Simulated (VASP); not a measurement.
# MgO (Fm-3m) in VASP: a series of runs, part 2 of 2

VASP 6.6.1. Earlier steps stand in the parts before.

## Step 4: Single point, r2SCAN (9.01 Å³/atom)

This run uses another cell than the first one, of 9.01 Å³/atom.

Contents of POSCAR:

```
MgO
1.0
    0.0000000000      2.0809325544      2.0809325544
    2.0809325544      0.0000000000      2.0809325544
    2.0809325544      2.0809325544      0.0000000000
Mg O
1 1
Direct
    0.0000000000      0.0000000000      0.0000000000
    0.5000000000      0.5000000000      0.5000000000
```

Contents of INCAR.step1:

```
ALGO = Normal
EDIFF = 1E-5
ENCUT = 660
GGA = PE
GGA_COMPAT = F
ISMEAR = 0
LASPH = T
LCHARG = F
LREAL = F
LWAVE = T
NBANDS = 11
NELM = 120
PREC = Accurate
SIGMA = 0.01
```

Contents of INCAR.step2:

```
ALGO = Normal
EDIFF = 1E-6
ENCUT = 660
GGA_COMPAT = F
ISIF = 2
ISMEAR = 0
ISTART = 1
LASPH = T
LCHARG = F
LMIXTAU = T
LREAL = F
LWAVE = F
METAGGA = R2SCAN
NBANDS = 11
NELM = 120
PREC = Accurate
SIGMA = 0.01
```

Contents of KPOINTS:

```
k-points
0
Gamma
  8 8 8
```

Command:

```console
> cat potpaw_PBE.64/Mg/POTCAR potpaw_PBE.64/O/POTCAR > POTCAR
> cp INCAR.step1 INCAR
> mpirun -np 1 vasp_std > vasp.out
> cp INCAR.step2 INCAR
> mpirun -np 1 vasp_std > vasp.out
```

Run time: 32 s. Hardware: 1 thread of Intel Xeon Platinum 8488C (Sapphire Rapids), shared host; peak memory 0.16 GiB.

The run converged. Its results:

```
Free energy            : -16.1618 eV
Pressure               : 3.9 GPa
Band gap on the k mesh : 5.98 eV
```

Levels at points of the mesh, in eV from the valence-band top:
| k point | band 1 | band 2 | band 3 | band 4 | band 5 | band 6 | band 7 | band 8 |
| --- | --- | --- | --- | --- | --- | --- | --- | --- |
| (0.00, 0.00, 0.00) | -18.39 | 0.00 | 0.00 | 0.00 | 5.98 | 17.05 | 17.05 | 17.05 |
| (0.50, 0.00, 0.00) | -17.05 | -4.77 | -0.71 | -0.71 | 9.05 | 14.24 | 17.81 | 17.81 |
| (0.50, 0.50, 0.00) | -16.79 | -4.25 | -1.42 | -1.42 | 10.09 | 11.48 | 14.70 | 20.95 |

Caveat: the cell stands under pressure; the PAW data sets were made with another functional, which shifts forces and pressure a little. r2SCAN opens gaps a little over a GGA but as a rule still falls short of measured ones.

## Step 5: Single point, r2SCAN

Contents of POSCAR:

```
MgO
1.0
    0.0000000000      2.1021680267      2.1021680267
    2.1021680267      0.0000000000      2.1021680267
    2.1021680267      2.1021680267      0.0000000000
Mg O
1 1
Direct
    0.0000000000      0.0000000000      0.0000000000
    0.5000000000      0.5000000000      0.5000000000
```

Contents of INCAR.step1:

```
PREC     = Accurate       # precision mode
ENCUT    = 660            # plane-wave cutoff, eV
ISMEAR   = 0              # smearing method
SIGMA    = 0.01           # smearing width, eV
LREAL    = F              # projectors in reciprocal space
LASPH    = T              # aspherical terms in the spheres
NELM     = 120            # most SCF steps
NBANDS   = 11             # bands
GGA      = PE             # functional
ALGO     = Normal         # electronic algorithm
EDIFF    = 1E-5           # SCF threshold, eV
LWAVE    = T              # write WAVECAR
LCHARG   = F              # write CHGCAR
GGA_COMPAT= F
```

Contents of INCAR.step2:

```
PREC     = Accurate       # precision mode
ENCUT    = 660            # plane-wave cutoff, eV
EDIFF    = 1E-6           # SCF threshold, eV
ISMEAR   = 0              # smearing method
SIGMA    = 0.01           # smearing width, eV
LREAL    = F              # projectors in reciprocal space
LASPH    = T              # aspherical terms in the spheres
NELM     = 120            # most SCF steps
ALGO     = Normal         # electronic algorithm
ISIF     = 2              # what is computed and relaxed
LWAVE    = F              # write WAVECAR
LCHARG   = F              # write CHGCAR
METAGGA  = R2SCAN         # meta-GGA
LMIXTAU  = T            
NBANDS   = 11             # bands
ISTART   = 1            
GGA_COMPAT= F
```

Contents of KPOINTS:

```
regular mesh
0
Gamma
  8 8 8
```

Potentials or basis: VASP PAW PBE potentials, release 64 (Mg, O).

Command:

```console
> cat potpaw_PBE.64/Mg/POTCAR potpaw_PBE.64/O/POTCAR > POTCAR
> cp INCAR.step1 INCAR
> mpirun -np 1 vasp_std > vasp.out
> cp INCAR.step2 INCAR
> mpirun -np 1 vasp_std > vasp.out
```

OUTCAR:

```text
PREC = Accurate
   ENCUT = 660
   EDIFF = 1E-6
   ISMEAR = 0
   LREAL = F
   LASPH = T
   NELM = 120
   ISIF = 2
   METAGGA = R2SCAN
   ISTART = 1

 ion  position               nearest neighbor table
   1  0.000  0.000  0.000-   2 2.10   2 2.10   2 2.10   2 2.10   2 2.10   2 2.10
   2  0.500  0.500  0.500-   1 2.10   1 2.10   1 2.10   1 2.10   1 2.10   1 2.10

  LATTYP: Found a face centered cubic cell.
 ALAT       =     4.2043360534

  Lattice vectors:

 A1 = (   0.0000000000,   2.1021680267,   2.1021680267)
 A2 = (   2.1021680267,   0.0000000000,   2.1021680267)
 A3 = (   2.1021680267,   2.1021680267,   0.0000000000)

Analysis of symmetry for initial positions (statically):
=====================================================================
 Subroutine PRICEL returns:
 Original cell was already a primitive cell.

 Routine SETGRP: Setting up the symmetry group for a
 face centered cubic supercell.

 Subroutine GETGRP returns: Found 48 space group operations
 (whereof 48 operations were pure point group operations)
 out of a pool of 48 trial point group operations.

[... 173 lines left out ...]
      2       2.8131      2.00000
      3       2.8131      2.00000
      4       2.8131      2.00000
      5       8.4780      0.00000
      6      19.6851      0.00000
      7      19.6851      0.00000
      8      19.6851      0.00000
      9      23.8483      0.00000
     10      25.6199      0.00000
     11      25.6199      0.00000
[... 309 lines left out ...]
 k-point    24 :      -0.3750    0.2500    0.1250
  band No.  band energies     occupation
      1     -14.0050      2.00000
      2      -1.2035      2.00000
      3       0.8604      2.00000
      4       1.8004      2.00000
      5      13.4836      0.00000
      6      16.2039      0.00000
      7      17.5231      0.00000
      8      20.9904      0.00000
      9      24.6560      0.00000
     10      26.3890      0.00000
     11      30.6245      0.00000

 [... further k-points ...]

------------------------ aborting loop because EDIFF is reached ----------------------------------------

  FORCE on cell =-STRESS in cart. coord.  units (eV):
  Direction    XX          YY          ZZ          XY          YZ          ZX
  --------------------------------------------------------------------------------------
  -------------------------------------------------------------------------------------
  Total       -0.1668135     -0.1668135     -0.1668135      0.0000000      0.0000000     -0.0000000
  in kB      -14.3849906    -14.3849906    -14.3849906      0.0000000      0.0000000     -0.0000000
  external PRESSURE =     -14.3849906 kB  Pullay stress =       0.0000000 kB

 VOLUME and BASIS-vectors are now :
 -----------------------------------------------------------------------------
  energy-cutoff  :      660.00
  volume of cell :       18.58
      direct lattice vectors                 reciprocal lattice vectors
     0.000000000  2.102168027  2.102168027    -0.237849684  0.237849684  0.237849684
     2.102168027  0.000000000  2.102168027     0.237849684 -0.237849684  0.237849684
     2.102168027  2.102168027  0.000000000     0.237849684  0.237849684 -0.237849684

 POSITION                                       TOTAL-FORCE (eV/Angst)
 -----------------------------------------------------------------------------------
      0.00000      0.00000      0.00000        -0.000000     -0.000000     -0.000000
      2.10217      2.10217      2.10217         0.000000      0.000000      0.000000
 -----------------------------------------------------------------------------------
    total drift:                                0.000000      0.000000      0.000000

  FREE ENERGIE OF THE ION-ELECTRON SYSTEM (eV)
  ---------------------------------------------------
  free  energy   TOTEN  =       -16.1674903886 eV

  energy  without entropy=      -16.1674903886  energy(sigma->0) =      -16.16749039
```

OUTCAR.step1:

```text
PREC = Accurate
   ENCUT = 660
   ISMEAR = 0
   LREAL = F
   LASPH = T
[... 557 lines left out ...]
 -----------------------------------------------------------------------------------
      0.00000      0.00000      0.00000        -0.000000     -0.000000     -0.000000
      2.10217      2.10217      2.10217         0.000000      0.000000      0.000000
 -----------------------------------------------------------------------------------
    total drift:                                0.000000      0.000000      0.000000

  FREE ENERGIE OF THE ION-ELECTRON SYSTEM (eV)
  ---------------------------------------------------
  free  energy   TOTEN  =       -11.9085051401 eV

  energy  without entropy=      -11.9085051401  energy(sigma->0) =      -11.90850514
```

OSZICAR.step1:

```text
N       E                     dE             d eps       ncg     rms          rms(c)
DAV:   1     0.226803895707E+02    0.22680E+02   -0.52067E+03   678   0.785E+02
DAV:   2    -0.125462948465E+02   -0.35227E+02   -0.33285E+02   718   0.154E+02
DAV:   3    -0.134646996353E+02   -0.91840E+00   -0.91738E+00   781   0.230E+01
DAV:   4    -0.134670842086E+02   -0.23846E-02   -0.23845E-02   692   0.126E+00
DAV:   5    -0.134670920450E+02   -0.78364E-05   -0.78365E-05   743   0.714E-02    0.721E+00
DAV:   6    -0.119270289927E+02    0.15401E+01   -0.87054E+00   659   0.163E+01    0.222E+00
DAV:   7    -0.119142328353E+02    0.12796E-01   -0.52325E-02   698   0.214E+00    0.135E+00
DAV:   8    -0.119088880512E+02    0.53448E-02   -0.27927E-02   668   0.190E+00    0.236E-01
DAV:   9    -0.119085313367E+02    0.35671E-03   -0.51271E-04   731   0.161E-01    0.136E-01
DAV:  10    -0.119085045289E+02    0.26808E-04   -0.51416E-04   692   0.171E-01    0.888E-03
DAV:  11    -0.119085051401E+02   -0.61111E-06   -0.23512E-06   388   0.141E-02
   1 F= -.11908505E+02 E0= -.11908505E+02  d E =-.373166E-21
```

Run time: 31 s. Hardware: 1 thread of Intel Xeon Platinum 8488C (Sapphire Rapids), shared host; peak memory 0.17 GiB.

What came out:

* Free energy: -16.1675 eV
* Pressure: -1.4 GPa
* Band gap on the k mesh: 5.66 eV

Caveat: the PAW data sets were made with another functional, which shifts forces and pressure a little. r2SCAN opens gaps a little over a GGA but as a rule still falls short of measured ones.

## Step 6: Overview

```csv
level,cell,k mesh,cutoff (eV),gap on the mesh (eV),pressure (GPa)
PBE,"a = 2.973 Å, angles 60.0°, 2 atoms",10 × 10 × 10,600,4.78,4.6
r2SCAN,"a = 2.912 Å, angles 60.0°, 2 atoms",8 × 8 × 8,660,6.32,10.3
r2SCAN,"a = 2.943 Å, angles 60.0°, 2 atoms",8 × 8 × 8,660,5.98,3.9
r2SCAN,"a = 2.973 Å, angles 60.0°, 2 atoms",8 × 8 × 8,660,5.66,-1.4
```

Alike in all rows: task single point; potentials or basis VASP PAW PBE potentials, release 64 (Mg, O); no spin polarisation; smearing gaussian 0.01 eV.

Caveats: the cell stands under pressure (at least some runs); the PAW data sets were made with another functional, which shifts forces and pressure a little (at least some runs).

Total energies depend on the potentials used, so only differences within one code and one set of settings carry meaning.
